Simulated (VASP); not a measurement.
Here is a VASP 6.6.1 calculation.

The input INCAR:

```
SYSTEM = Mn3Al
PREC = Accurate
ENCUT = 520
EDIFF = 1E-6
ISMEAR = 0
SIGMA = 0.1
LREAL = .False.
LASPH = .True.
NELM = 150
ALGO = Normal
ISIF = 2
LWAVE = .False.
LCHARG = .False.
ISPIN = 2
MAGMOM = 1.1 1.1 0.94 0
LORBIT = 11
LMAXMIX = 4
GGA = PS
NBANDS = 33
```

KPOINTS

```
regular mesh
0
Gamma
  12 12 12
  0 0 0
```

The input POSCAR:

```
Mn3Al
1.0
    0.0000000000      2.8415290447      2.8415290447
    2.8415290447      0.0000000000      2.8415290447
    2.8415290447      2.8415290447      0.0000000000
Mn Al
3 1
Direct
    0.7500000000      0.7500000000      0.7500000000
    0.2500000000      0.2500000000      0.2500000000
    0.0000000000      0.0000000000      0.0000000000
    0.5000000000      0.5000000000      0.5000000000
```

Potentials or basis: VASP PAW PBE potentials, release 64 (Mn_pv, Al).

Command:

```console
$ cat potpaw_PBE.64/Mn_pv/POTCAR potpaw_PBE.64/Al/POTCAR > POTCAR
$ mpirun -np 1 vasp_std > vasp.out
```

(1) Estimate the site moments.

(2) Predict the pressure.

(3) Predict the net moment.

## Answers

(1) Mn +0.70, -0.24 (each value once); Al -0.01 μB.

(2) -8.0 GPa.

(3) 1.16 μB per cell.

Caveat: the cell stands under tension; the PAW data sets were made with another functional, which shifts forces and pressure a little.

The PBEsol single point behind this (4 atoms in its input) took 3.9 min of wall time on one MPI rank of Intel Xeon Platinum 8488C (Sapphire Rapids). The host was shared with other jobs, which can slow a run.
